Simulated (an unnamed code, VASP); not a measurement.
WS2 in VASP and in the unnamed code

```
CELL_PARAMETERS angstrom
3.18031 0.00000 0.00000
-1.59016 2.75423 0.00000
0.00000 0.00000 30.83257
ATOMIC_POSITIONS crystal
W 0.33333 0.66667 0.29190
S 0.66667 0.33333 0.34248
S 0.66667 0.33333 0.24132
```

Alike in both runs: task single point; functional PBEsol; k mesh 6 × 6 × 1; no spin polarisation.

|  | VASP | unnamed code |
| --- | --- | --- |
| version | VASP 6.6.1 | unnamed code |
| potentials or method | VASP PAW PBE potentials, release 64 (W_sv, S) | plane waves, PAW |
| plane-wave cutoff (eV) | 520 | 420 |
| occupations | gaussian, width 0.01 eV | fixed |
| valence electrons in the cell | 26 | 26 |

The unnamed code gave:

```
gap on the k mesh at the Fermi level (eV) : 1.79
```

Problem. Which values does VASP return?

Solution. gap on the k mesh at the Fermi level (eV): 1.80.

VASP's potentials were made for PBE, not for PBEsol.

Neither program's run includes spin-orbit coupling.

How long it took:

- unnamed code: 8.3 s of wall time on 4 threads of an AMD EPYC 7R13 (Zen 3), started by `dft run input.yaml --threads 4 --pin off --max-ram 5529MiB --backend cpu --events-out ev --progress --plain --runs-dir out`.

Each time is that of a single run on a shared host, so it is rough. A time includes anything else that the run computed. The unnamed code was a development build. These times show the scale of the cost.
